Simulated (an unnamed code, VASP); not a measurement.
Zn2CdTe3: VASP beside the unnamed code

```xyz
6
Lattice="-2.7770 2.7770 5.4885 2.7770 -2.7770 5.4885 2.7770 2.7770 -5.4885" Properties=species:S:1:pos:R:3 pbc="T T T"
Zn    0.0000    0.0000    8.2383
Zn    0.0000    0.0000    2.7388
Cd    0.0000    0.0000    5.4885
Te    0.0000    2.7770    2.7443
Te    2.7770    0.0000    2.7443
Te    0.0000    0.0000    0.0000
```

Alike in both runs: functional PBE; k mesh 10 × 10 × 10; occupations gaussian, width 0.1 eV; no spin polarisation.

The unnamed code relaxed the structure, and its values are those at the end. VASP's run is a single point on that final structure, the one shown.

|  | VASP | unnamed code |
| --- | --- | --- |
| version | VASP 6.6.1 | unnamed code |
| potentials or method | VASP PAW PBE potentials, release 64 (Zn, Cd, Te) | scalar-relativistic, plane waves, PAW |
| plane-wave cutoff (eV) | 520 | 420 |
| valence electrons in the cell | 54 | 92 |

The unnamed code gave:

| Property | Result |
| --- | --- |
| gap on the k mesh at the Fermi level (eV) | none |
| pressure (GPa) | 0.0 |
| rms of the force components (eV/Å) | 0.003 |

Problem. Estimate VASP's values.

Solution. gap on the k mesh at the Fermi level (eV): none; pressure (GPa): 0.0; rms of the force components (eV/Å): 0.005.

A gap of «none» marks a metal or a gap that the smearing closes. With one functional, cell and mesh, what is left measures potentials, basis and numerics. VASP's potentials hold 54 valence electrons a cell and the unnamed code's 92, so a difference there can come from the potentials and not from the codes.

Neither program's run includes spin-orbit coupling.

Cost of the runs:

|  | VASP | unnamed code |
| --- | --- | --- |
| wall time | not given | 171 s |
| run on | 1 core | 1 thread |
| processor | AMD EPYC 9R45 (Zen 5) | Intel Xeon Platinum 8488C (Sapphire Rapids) |
| launch command | `mpirun -np 1 vasp_std > vasp.out` | `dft run input.yaml --threads 1 --pin off --max-ram 2560MiB --backend cpu --events-out ev --progress --plain --runs-dir out` |

Each run was timed once on a host shared with other jobs, which can slow it. The unnamed code's time covers its whole relaxation, of 4 steps. The unnamed code was a development build.
